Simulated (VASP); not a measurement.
Runs of VASP 6.6.1 on ThP. The structure is that of space group Fm-3m (No. 225), or close to it. The cells are those of the table. 

```tsv
level	U	cell	gap on the mesh (eV)	pressure (GPa)
LDA	-	a = 4.156 Å, angles 60.0°, 2 atoms	none	-5.7
LDA	-	a = 4.085 Å, angles 60.0°, 2 atoms	none	0.1
LDA	-	a = 4.083 Å, angles 60.0°, 2 atoms	none	0.2
LDA+U	Th f U = 8.0 eV	a = 4.083 Å, angles 60.0°, 2 atoms	none	4.6
LDA	-	a = 4.110 Å, angles 60.0°, 2 atoms	none	(c)
LDA	-	a = 4.227 Å, angles 60.0°, 2 atoms	none	-10.3
LDA	-	a = 4.083, b = 4.145, c = 4.145 Å, angles 59.0, 60.5, 60.5°, 2 atoms	none	(b)
LDA	-	a = 4.056 Å, angles 60.0°, 2 atoms	none	2.9
LDA	-	a = 4.137 Å, angles 60.0°, 2 atoms	none	(a)
```

Alike in all rows: task single point; potentials or basis VASP PAW LDA potentials, release 64 (Th, P); no spin polarisation; k mesh 10 × 10 × 10; cutoff (eV) 500; smearing gaussian 0.05 eV.

Fill in the values left out.

(a) -4.3; (b) -3.0; (c) -2.2.

Caveats: spin-orbit coupling is left out, which moves the levels of the heavy elements; an odd number of electrons without spin polarisation forces a metal; a magnetic or distorted state may lie lower; the cell stands under tension (at least some runs); the cell stands under pressure (at least some runs); U without spin polarisation on a metal has little footing (at least some runs); the U is typed as a test and isn't derived for this compound (at least some runs).

A k mesh can miss the band edges, and the runs leave out spin-orbit coupling on Th.

A gap of «none» marks levels without a gap at the run's occupations.

Wall time of the runs with 2 atoms in the input: LDA+U single point, 21 s; LDA single point (8 runs), 16 to 44 s each. They ran on one MPI rank of Intel Xeon 6975P-C (Granite Rapids). Launch command: `mpirun -np 1 vasp_std > vasp.out`. This isn't a like-for-like benchmark. The hosts were shared, so the times are rough.
